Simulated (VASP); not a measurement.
Write the native input for VASP 6.6.1 that does the following.

```yaml
Task: single point
Functional: PBE
Potentials_or_basis: VASP PAW PBE potentials, release 64 (Fe, O)
Cutoff: 520 eV
k_mesh: 12 × 12 × 12
Occupations: fermi-dirac, width 0.05 eV
Spin: no spin polarisation
Dipole_correction: no
Further_INCAR_settings: ALGO = Normal; EDIFF = 1e-06; NBANDS = 14
```

The structure of FeO lies in POSCAR:

```
FeO
1.0
   -1.6021034130      1.6021034130      2.0833922500
    1.6021034130     -1.6021034130      2.0833922500
    1.6021034130      1.6021034130     -2.0833922500
Fe O
1 1
Direct
    0.0000000000      0.0000000000      0.0000000000
    0.5000000000      0.5000000000      0.0000000000
```

The input as run:

INCAR

```
SYSTEM = FeO
  PREC = Accurate
  ENCUT = 520
  EDIFF = 1E-6
  ISMEAR = -1
  SIGMA = 0.05
  LREAL = .FALSE.
  LASPH = .TRUE.
  NELM = 100
  ALGO = Normal
  ISIF = 2
  LWAVE = .FALSE.
  LCHARG = .FALSE.
  GGA = PE
  NBANDS = 14
```

KPOINTS

```
Automatic mesh
0
G
  12 12 12
  0 0 0
```

Potentials or basis: VASP PAW PBE potentials, release 64 (Fe, O).

Launch:

```bash
$ cat potpaw_PBE.64/Fe/POTCAR potpaw_PBE.64/O/POTCAR > POTCAR
$ mpirun -np 1 vasp_std > vasp.out
```

Results of the run:

- Pressure: -29.4 GPa
- Band gap on the k mesh: zero (bands 7 and 8 overlap by 0.88 eV)

Caveat: the cell stands under tension; the run has no spin polarisation; semilocal functionals often make such compounds metallic where correlation or magnetic order opens a gap, which also shifts bond lengths.

Wall time 78 s on 1 thread of Intel Xeon 8259CL (shared host), peak memory 0.17 GiB.
